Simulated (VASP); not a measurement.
Set up this calculation in VASP 6.6.1, as the native input.

- Task: single point
- Functional: PBEsol
- Potentials or basis: VASP PAW PBE potentials, release 64 (Zr_sv)
- Cutoff: 520 eV
- k mesh: 9 × 9 × 1
- Occupations: gaussian, width 0.1 eV
- Spin: no spin polarisation
- Dipole correction: yes
- Further INCAR settings: ALGO = Normal; EDIFF = 1e-06; NBANDS = 77

The structure of Zr lies in POSCAR:

```
Zr
1.0
    4.9795235321      0.0000000000      0.0000000000
   -2.4897617661      4.3123938776      0.0000000000
    0.0000000000      0.0000000000     25.1644098466
Zr
11
Direct
    0.6666666667      0.3333333333      0.2994900953
    0.3333333333      0.6666666667      0.3495910088
    0.0000000000      0.0000000000      0.3599349109
    0.6666666667      0.3333333333      0.4133901406
    0.3333333333      0.6666666667      0.4685345651
    0.0000000000      0.0000000000      0.5000009512
    0.6666666667      0.3333333333      0.5314648900
    0.3333333333      0.6666666667      0.5866095311
    0.0000000000      0.0000000000      0.6400654561
    0.6666666667      0.3333333333      0.6504086649
    0.3333333333      0.6666666667      0.7005097859
```

One way to write it, as run:

INCAR

```
ALGO = Normal ; DIPOL = 0.5 0.5 0.500
EDIFF = 1E-6 ; ENCUT = 520
GGA = PS ; IDIPOL = 3
ISIF = 2 ; ISMEAR = 0
LASPH = T ; LCHARG = F
LDIPOL = T ; LREAL = F
LWAVE = F ; NBANDS = 77
NELM = 100 ; PREC = Accurate
SIGMA = 0.1
```

KPOINTS

```
k-points
0
Gamma
  9 9 1
```

Potentials or basis: VASP PAW PBE potentials, release 64 (Zr_sv).

The run is started by

```sh
$ cat potpaw_PBE.64/Zr_sv/POTCAR > POTCAR
$ mpirun -np 1 vasp_std > vasp.out
```

It gave:

| Quantity | Value |
| --- | --- |
| Largest force | 0.007 eV/Å |
| Band gap on the k mesh | zero (band 66 reaches 2.65 eV, above the bottom of band 67 at 2.28 eV) |

Caveat: the PAW data sets were made with another functional, which shifts forces and pressure a little.

Wall time 26 min on 1 thread of Intel(R) Xeon(R) Platinum 8259CL CPU @ 2.50GHz (Skylake/Cascade Lake) (shared host), peak memory 0.82 GiB.
